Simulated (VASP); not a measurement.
**MgCu14: single point with PBE**

MgCu14, a slab with vacuum:

```
Cu Mg
1.0
     3.84886    2.22214    0.00000
    -3.84886    2.22214    0.00000
     0.00000    0.00000   20.38026
Cu Mg
14 1
Direct
  0.99954 0.00000 0.29402
  0.33333 0.66621 0.29402
  0.66712 0.33379 0.29402
  0.33333 0.00000 0.39561
  0.66667 0.66667 0.39566
  0.00000 0.33333 0.39566
  0.66609 0.00000 0.49815
  0.00058 0.66725 0.49815
  0.33333 0.33275 0.49815
  0.00301 0.00000 0.60088
  0.33333 0.66968 0.60088
  0.66365 0.33032 0.60088
  0.66667 0.66667 0.70050
  0.00000 0.33333 0.70050
  0.33333 0.00000 0.73291
```

```json
{"Program": "VASP 6.6.1", "Task": "single point", "Functional": "PBE", "Potentials or basis": "VASP PAW PBE potentials, release 64 (Cu, Mg)", "Cutoff": "520 eV", "k mesh": "9 × 9 × 1", "Occupations": "methfessel-paxton, width 0.1 eV", "Spin": "no spin polarisation"}
```

| Quantity | Value |
| --- | --- |
| Largest force | 0.030 eV/Å |
| Band gap on the k mesh | zero (bands 78 and 79 overlap by 4.23 eV) |

Forces on the atoms (eV/Å):
```
Cu  -0.001 -0.001 -0.022
Cu   0.001 -0.001 -0.022
Cu   0.000  0.001 -0.022
Cu   0.000  0.000 -0.003
Cu   0.000  0.000 -0.001
Cu   0.000  0.000 -0.001
Cu   0.001  0.000  0.001
Cu   0.000 -0.001  0.001
Cu  -0.001  0.000  0.001
Cu   0.005  0.003  0.006
Cu  -0.005  0.003  0.006
Cu   0.000 -0.006  0.006
Cu   0.000  0.000  0.030
Cu   0.000  0.000  0.030
Mg   0.000  0.000 -0.010
```

Levels at points of the mesh, in eV from the Fermi level:
| k point | band 74 | band 75 | band 76 | band 77 | band 78 | band 79 | band 80 | band 81 |
| --- | --- | --- | --- | --- | --- | --- | --- | --- |
| (0.00, 0.00, 0.00) | -1.56 | -1.45 | -0.39 | 2.90 | 2.97 | 2.97 | 3.38 | 3.40 |

It took 41 min on 1 thread of Intel Xeon 8259CL, on a shared host, peak memory 0.64 GiB.
